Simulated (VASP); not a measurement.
# SrCl2 (I4_1/amd) in VASP: a series of runs, part 3 of 3

VASP 6.6.1.

### 5 Single point, PBE

This run uses another cell than the first one, of 38.17 Å³/atom.

File INCAR:

```
SYSTEM = SrCl2
PREC = Accurate ; ENCUT = 520
EDIFF = 1E-7 ; ISMEAR = 0
SIGMA = 0.01 ; LREAL = .False.
LASPH = .True. ; NELM = 80
ALGO = Normal ; ISIF = 2
LWAVE = .False. ; LCHARG = .True.
GGA = PE ; LELF = .True.
LVHAR = .True. ; NBANDS = 33
```

File KPOINTS:

```
Automatic mesh
0
Gamma
  6 6 6
  0 0 0
```

File POSCAR:

```
SrCl2
1.0
   -2.8463224196      2.8463224196      7.0664361772
    2.8463224196     -2.8463224196      7.0664361772
    2.8463224196      2.8463224196     -7.0664361772
Sr Cl
2 4
Direct
    0.7500000000      0.2500000000      0.5000000000
    0.0000000000      0.0000000000      0.0000000000
    0.5426323139      0.0426323139      0.5000000000
    0.7926323139      0.7926323139      0.0000000000
    0.2073676861      0.2073676861      0.0000000000
    0.9573676861      0.4573676861      0.5000000000
```

Potentials or basis: VASP PAW PBE potentials, release 64 (Sr_sv, Cl).

Started as:

```
cat potpaw_PBE.64/Sr_sv/POTCAR potpaw_PBE.64/Cl/POTCAR > POTCAR
mpirun -np 1 vasp_std > vasp.out
```

OUTCAR:

```text
SYSTEM = SrCl2
   PREC = Accurate
   ENCUT = 520
   EDIFF = 1E-7
   ISMEAR = 0
   LREAL = .False.
   LASPH = .True.
   NELM = 80
   ISIF = 2
   GGA = PE

 ion  position               nearest neighbor table
   1  0.750  0.250  0.500-   4 2.91   5 2.91   4 2.91   5 2.91   3 2.93   6 2.93   2 4.54   2 4.54
                             2 4.54   2 4.54
   2  0.000  0.000  0.000-   3 2.91   6 2.91   3 2.91   6 2.91   5 2.93   4 2.93   1 4.54   1 4.54
                             1 4.54   1 4.54
   3  0.543  0.043  0.500-   2 2.91   2 2.91   1 2.93
   4  0.793  0.793  0.000-   1 2.91   1 2.91   2 2.93
   5  0.207  0.207  0.000-   1 2.91   1 2.91   2 2.93
   6  0.957  0.457  0.500-   2 2.91   2 2.91   1 2.93

  LATTYP: Found a body centered tetragonal cell.
 ALAT       =     5.6926448392
 C/A-ratio  =     2.4826548562

  Lattice vectors:

 A1 = (  -2.8463224196,   2.8463224196,   7.0664361772)
 A2 = (   2.8463224196,  -2.8463224196,   7.0664361772)
 A3 = (   2.8463224196,   2.8463224196,  -7.0664361772)

Analysis of symmetry for initial positions (statically):
=====================================================================
 Subroutine PRICEL returns:
 Original cell was already a primitive cell.

 Routine SETGRP: Setting up the symmetry group for a
 body centered tetragonal supercell.

 Subroutine GETGRP returns: Found 16 space group operations
 (whereof  8 operations were pure point group operations)
 out of a pool of 16 trial point group operations.

The static configuration has the point symmetry D_2d.
 The point group associated with its full space group is D_4h.

Analysis of symmetry for dynamics (positions and initial velocities):
=====================================================================
 Subroutine PRICEL returns:
 Original cell was already a primitive cell.

 Routine SETGRP: Setting up the symmetry group for a
 body centered tetragonal supercell.

 Subroutine GETGRP returns: Found 16 space group operations
 (whereof  8 operations were pure point group operations)
 out of a pool of 16 trial point group operations.

The dynamic configuration has the point symmetry D_2d.
 The point group associated with its full space group is D_4h.

 Subroutine INISYM returns: Found 16 space group operations
 (whereof  8 operations are pure point group operations),
 and found     1 'primitive' translations

----------------------------------------------------------------------------------------

                                     Primitive cell

  volume of cell :     228.9964

  direct lattice vectors                    reciprocal lattice vectors
    -2.846322420  2.846322420  7.066436177     0.000000000  0.175665271  0.070757025
     2.846322420 -2.846322420  7.066436177     0.175665271  0.000000000  0.070757025
     2.846322420  2.846322420 -7.066436177     0.175665271  0.175665271  0.000000000

  length of vectors
     8.132504096  8.132504096  8.132504096     0.189380158  0.189380158  0.248428209

  position of ions in fractional coordinates (direct lattice)
     0.750000000  0.250000000  0.500000000
     0.000000000  0.000000000  0.000000000
     0.542632314  0.042632314  0.500000000
     0.792632314  0.792632314  0.000000000
     0.207367686  0.207367686  0.000000000
[... 31 lines left out ...]

 Subroutine IBZKPT returns following result:
 ===========================================

 Found     30 irreducible k-points:

 Following reciprocal coordinates:
            Coordinates               Weight
  0.000000  0.000000  0.000000      1.000000
  0.166667  0.000000  0.000000      8.000000
  0.333333 -0.000000  0.000000      8.000000
  0.500000  0.000000  0.000000      4.000000
  0.166667  0.166667  0.000000      8.000000
  0.333333  0.166667  0.000000     16.000000
[... 16 lines left out ...]
 -0.333333 -0.333333  0.166667      8.000000
 -0.166667 -0.333333  0.166667      8.000000
 [... further k-points ...]
   k-points           NKPTS =     30   k-points in BZ     NKDIM =     30   number of bands    NBANDS=     33
   number of dos      NEDOS =    301   number of ions     NIONS =      6
   total plane-waves  NPLWV = 216000
   dimension x,y,z NGX =    60 NGY =   60 NGZ =   60
   dimension x,y,z NGXF=   120 NGYF=  120 NGZF=  120
   ions per type =               2   4
   NGX,Y,Z   is equivalent  to a cutoff of  12.27, 12.27, 12.27 a.u.
   NGXF,Y,Z  is equivalent  to a cutoff of  24.53, 24.53, 24.53 a.u.
 SYSTEM =  SrCl2
   PREC   = accura    normal or accurate (medium, high low for compatibility)
   ISTART =      0    job   : 0-new  1-cont  2-samecut
   ICHARG =      2    charge: 1-file 2-atom 10-const
   ISPIN  =      1    spin polarized calculation?
   LNONCOLLINEAR =      F non collinear calculations
   LSORBIT =      F    spin-orbit coupling
   LASPH  =      T    aspherical Exc in radial PAW
   ENCUT  =  520.0 eV  38.22 Ry    6.18 a.u.  15.12 15.12 15.12*2*pi/ulx,y,z
   NELM   =     80;   NELMIN=  2; NELMDL= -5     # of ELM steps
   EDIFF  = 0.1E-06   stopping-criterion for ELM
   LREAL  =      F    real-space projection
   EDIFFG = 0.1E-05   stopping-criterion for IOM
   NSW    =      0    number of steps for IOM
   IBRION =     -1    ionic relax: 0-MD 1-quasi-New 2-CG
   NFREE  =      0    steps in history (QN), initial steepest desc. (CG)
   ISIF   =      2    stress and relaxation
   ISYM   =      2    0-nonsym 1-usesym 2-fastsym
   POTIM  = 0.5000    time-step for ionic-motion
   TEBEG  =    0.0;   TEEND  =   0.0 temperature during run
   PSTRESS=    0.0 pullay stress
   NELECT =      48.0000    total number of electrons
   NUPDOWN=      -1.0000    fix difference up-down
   EMIN   =  10.00;   EMAX   =-10.00  energy-range for DOS
   EFERMI =   0.00;   METHOD = LEGACY
   ISMEAR =     0;   SIGMA  =   0.01  broadening in eV -4-tet -1-fermi 0-gaus
   EFERMI_NEDOS =   21; number of points for ismear=-14 and -15
   IALGO  =     38    algorithm
   IMIX   =      4    mixing-type and parameters
     AMIX     =   0.40;   BMIX     =  1.00
     AMIX_MAG =   1.60;   BMIX_MAG =  1.00
  volume/ion in A,a.u.               =      38.17       257.56
  Fermi-wavevector in a.u.,A,eV,Ry     =   0.972476  1.837714 12.867168  0.945710
  Thomas-Fermi vector in A             =   2.102778
   LORBIT       =      0    0 simple, 1 ext, 2 COOP (PROOUT), +10 PAW based schemes
   GGA     = PE    functional components
   LHFCALC =     F    Hartree Fock is set to
   AEXX    =    0.0000 exact exchange contribution
   IVDW    =     0    specifies the selected vdW correction
   LEPSILON=     F    determine dielectric tensor
   LRPA    =     F    only Hartree local field effects (RPA)
 non-spin polarized calculation
 Gauss-broadening in eV      SIGMA  =   0.01
  energy-cutoff  :      520.00
  volume of cell :      229.00
 maximum number of plane-waves:      6214
   NGX = 31   NGY = 31   NGZ = 31

 number of electron      47.9999999 magnetization

 Free energy of the ion-electron system (eV)
  ---------------------------------------------------
  ext. energy  EPLUGINS =         0.00000000
  ---------------------------------------------------
  free energy    TOTEN  =       -25.38119336 eV

  energy without entropy =      -25.38119336  energy(sigma->0) =      -25.38119336

 E-fermi :  -2.1253     XC(G=0):  -6.8623

 val. band max:       -2.2068998242   @ k =   0.5000   0.5000   0.0000
 cond. band min:       3.2520834769   @ k =   0.0000   0.0000   0.0000
 fundamental gap:      5.4589833012
 Fermi energy:        -2.1253450940

 k-point     1 :       0.0000    0.0000    0.0000
  band No.  band energies     occupation
      1     -34.6871      2.00000
      2     -34.6808      2.00000
      3     -16.9388      2.00000
      4     -16.7455      2.00000
      5     -16.7455      2.00000
      6     -16.7214      2.00000
[... 853 lines left out ...]
     32       5.6420      0.00000
     33       5.7626      0.00000

 [... further k-points ...]
[... 5 lines left out ...]
  --------------------------------------------------------------------------------------
  -------------------------------------------------------------------------------------
  Total        0.0953526      0.0953526      0.1123105      0.0000000     -0.0000000      0.0000000
  in kB        0.6671365      0.6671365      0.7857825      0.0000000     -0.0000000      0.0000000
  external PRESSURE =       0.7066851 kB  Pullay stress =       0.0000000 kB

 VOLUME and BASIS-vectors are now :
 -----------------------------------------------------------------------------
  energy-cutoff  :      520.00
  volume of cell :      229.00
      direct lattice vectors                 reciprocal lattice vectors
    -2.846322420  2.846322420  7.066436177     0.000000000  0.175665271  0.070757025
     2.846322420 -2.846322420  7.066436177     0.175665271  0.000000000  0.070757025
     2.846322420  2.846322420 -7.066436177     0.175665271  0.175665271  0.000000000

 POSITION                                       TOTAL-FORCE (eV/Angst)
 -----------------------------------------------------------------------------------
      0.00000      2.84632      3.53322        -0.000000     -0.000000      0.000000
      0.00000      0.00000      0.00000        -0.000000     -0.000000      0.000000
      0.00000      2.84632      0.60252         0.000000     -0.000000     -0.007895
      0.00000      0.00000     11.20217        -0.000000      0.000000     -0.007895
      0.00000      0.00000      2.93070        -0.000000      0.000000      0.007895
      0.00000      2.84632      6.46392         0.000000     -0.000000      0.007895
 -----------------------------------------------------------------------------------
    total drift:                               -0.000000     -0.000000      0.000000

  FREE ENERGIE OF THE ION-ELECTRON SYSTEM (eV)
  ---------------------------------------------------
  free  energy   TOTEN  =       -25.3811933612 eV

  energy  without entropy=      -25.3811933612  energy(sigma->0) =      -25.38119336
```

It took 5.9 min on 1 thread of Intel Xeon Platinum 8375C at 2.90GHz (Ice Lake), shared host; peak memory 0.57 GiB.

What came out:

```
Free energy            : -25.3812 eV
Pressure               : 0.1 GPa
Largest force          : 0.008 eV/Å
Band gap on the k mesh : 5.46 eV (least direct gap 5.60 eV)
```

Forces on the atoms (eV/Å):
```
Sr   0.000  0.000  0.000
Sr   0.000  0.000  0.000
Cl   0.000  0.000 -0.008
Cl   0.000  0.000 -0.008
Cl   0.000  0.000  0.008
Cl   0.000  0.000  0.008
```

A k mesh can miss the band edges.

### 6 The runs side by side

```csv
cell,gap on the mesh (eV),pressure (GPa),largest force (eV/Å)
"a = 7.966 Å, angles 139.0, 139.0, 59.3°, 6 atoms, atomic positions A",5.65,1.9,0.13
"a = 8.050 Å, angles 139.0, 139.0, 59.3°, 6 atoms, atomic positions A",5.56,0.9,0.07
"a = 8.030 Å, angles 138.6, 138.6, 59.9°, 6 atoms, atomic positions B",5.51,0.5,0.01
"a = 8.133 Å, angles 139.0, 139.0, 59.3°, 6 atoms, atomic positions A",5.46,0.1,0.01
```

Alike in all rows: task single point; level PBE; potentials or basis VASP PAW PBE potentials, release 64 (Sr_sv, Cl); no spin polarisation; k mesh 6 × 6 × 6; cutoff (eV) 520; smearing gaussian 0.01 eV.

Total energies depend on the potentials used, so only differences within one code and one set of settings carry meaning.
